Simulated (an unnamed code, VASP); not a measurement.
**Al5GaP6: VASP beside the unnamed code**

```
Al Ga P
1.0
     6.41689    0.00000    0.00000
    -3.20845    5.55719    0.00000
     0.00000    0.00000    6.08098
Al Ga P
5 1 6
Cartesian
  1.0695 1.8524 0.0004
  -2.1390 3.7048 0.0004
  4.2779 0.0000 0.0004
  3.2084 1.8524 3.0409
  0.0000 3.7048 3.0409
  0.0000 0.0000 3.0409
  1.0695 1.8524 2.2799
  -2.1390 3.7048 2.2799
  4.2779 0.0000 2.2799
  3.2084 1.8524 5.3204
  0.0000 3.7048 5.3204
  0.0000 0.0000 5.3204
```

Alike in both runs: task relaxation of cell and atoms; functional PBE; k mesh 3 × 3 × 4; occupations gaussian, width 0.1 eV; no spin polarisation.

```csv
,VASP,unnamed code
version,VASP 6.6.1,unnamed code
potentials or method,"VASP PAW PBE potentials, release 64 (Al, Ga_d, P), cutoff 600 eV","scalar-relativistic, plane waves, PAW"
valence electrons in the cell,58,58
```

|  | VASP | unnamed code | unnamed code less VASP |
| --- | --- | --- | --- |
| gap on the k mesh at the Fermi level, each at its own relaxed structure (eV) | 1.74 | 1.73 | -0.001 |
| relaxed volume (Å³/atom) | 20.82 | 20.85 | +0.026 |
| relaxed length of the cell vector where the two differ most in proportion (Å) | 6.380 | 6.385 | +0.0051 |

Noted on VASP's run: the volume moved by over 15 %.

Time and hardware:

- unnamed code: 49 s of wall time on 1 thread of an Arm Neoverse V2, started by `dft run input.yaml --threads 1 --pin off --max-ram 2560MiB --backend cpu --events-out ev --progress --plain --runs-dir out`.

Each time is that of a single run on a shared host, so it is rough. The unnamed code's time covers its whole relaxation, of 5 steps. The unnamed code was a development build. These times show the scale of the cost.
